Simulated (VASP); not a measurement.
Write the native input for VASP 6.6.1 that does the following.

| Item | Value |
| --- | --- |
| Task | single point |
| Functional | PBE |
| Potentials or basis | VASP PAW PBE potentials, release 64 (Ru_pv) |
| Cutoff | 500 eV |
| k mesh | 27 × 27 × 19 |
| Occupations | fermi-dirac, width 0.1 eV |
| Spin | no spin polarisation |
| Dipole correction | no |
| Further INCAR settings | ALGO = Normal; EDIFF = 1e-06; NBANDS = 21 |

The structure of Ru lies in POSCAR:

```
Ru
1.0
   -3.0369540785      2.6247051926      1.3326098831
    2.6247051926     -3.0369540785      1.3326098831
    2.2815463682      2.2815463682     -2.0876444726
Ru
2
Direct
    0.9807913948      0.0192086052      0.0000000000
    0.7692086052      0.2307913948      0.5000000000
```

One way to write it, as run:

INCAR

```
SYSTEM = Ru
  ALGO = Normal
  EDIFF = 1E-6
  ENCUT = 500
  GGA = PE
  GGA_COMPAT = .FALSE.
  ISIF = 2
  ISMEAR = -1
  KPAR = 4
  LASPH = .TRUE.
  LCHARG = .TRUE.
  LREAL = .FALSE.
  LVHAR = .TRUE.
  LWAVE = .FALSE.
  NBANDS = 21
  NELM = 120
  PREC = Accurate
  SIGMA = 0.1
```

KPOINTS

```
k-points
0
G
  27 27 19
  0 0 0
```

Potentials or basis: VASP PAW PBE potentials, release 64 (Ru_pv).

Launch:

```console
$ cat potpaw_PBE.64/Ru_pv/POTCAR > POTCAR
$ mpirun -np 4 vasp_std > vasp.out
```

It gave:

```json
{
  "Pressure": "0.0 GPa",
  "Largest force": "0.027 eV/Å",
  "Band gap on the k mesh": "zero (bands 14 and 15 overlap by 2.61 eV)"
}
```

Run time: 17 min on 4 MPI ranks on Oxide Virtual Turin-like Processor (shared host), peak memory 1.5 GiB a rank.
